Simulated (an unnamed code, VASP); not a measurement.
## One calculation of RbCl, two programs

```
Rb Cl
1.0
     0.00000    3.29568    3.29568
     3.29568    0.00000    3.29568
     3.29568    3.29568    0.00000
Rb Cl
1 1
Direct
  0.00000 0.00000 0.00000
  0.50000 0.50000 0.50000
```

Change from the starting cell: volume scaled by 1.02.

Alike in both runs: task single point; functional PBEsol; dispersion D3(BJ); k mesh 7 × 7 × 7; occupations fermi-dirac, width 0.05 eV; no spin polarisation.

|  | VASP | unnamed code |
| --- | --- | --- |
| version | VASP 6.6.1 | unnamed code |
| potentials or method | VASP PAW PBE potentials, release 64 (Rb_sv, Cl), cutoff 500 eV | all-electron LAPW, scalar-relativistic |

```tsv
	VASP	unnamed code	unnamed code less VASP
gap on the k mesh at the Fermi level (eV)	4.83	4.83	+0.004
least direct gap on the mesh (eV)	4.83	4.83	+0.004
pressure (GPa)	-1.2	-1.2	-0.01
```

VASP's potentials were made for PBE, not for PBEsol. The unnamed code ran all-electron here, and VASP with PAW potentials.

How long it took:

|  | VASP | unnamed code |
| --- | --- | --- |
| wall time | not given | 2.9 s |
| run on | 1 core | 1 thread |
| processor | AMD EPYC 7R13 | Arm Neoverse V2 |
| launch command | `mpirun -np 1 vasp_std > vasp.out` | `dft run input.yaml --threads 1 --pin off --max-ram 3072MiB --backend cpu --events-out ev --progress --plain --runs-dir out` |

Each time is that of a single run on a shared host, so it is rough. A time includes anything else that the run computed. The unnamed code was a development build. These times show the scale of the cost.
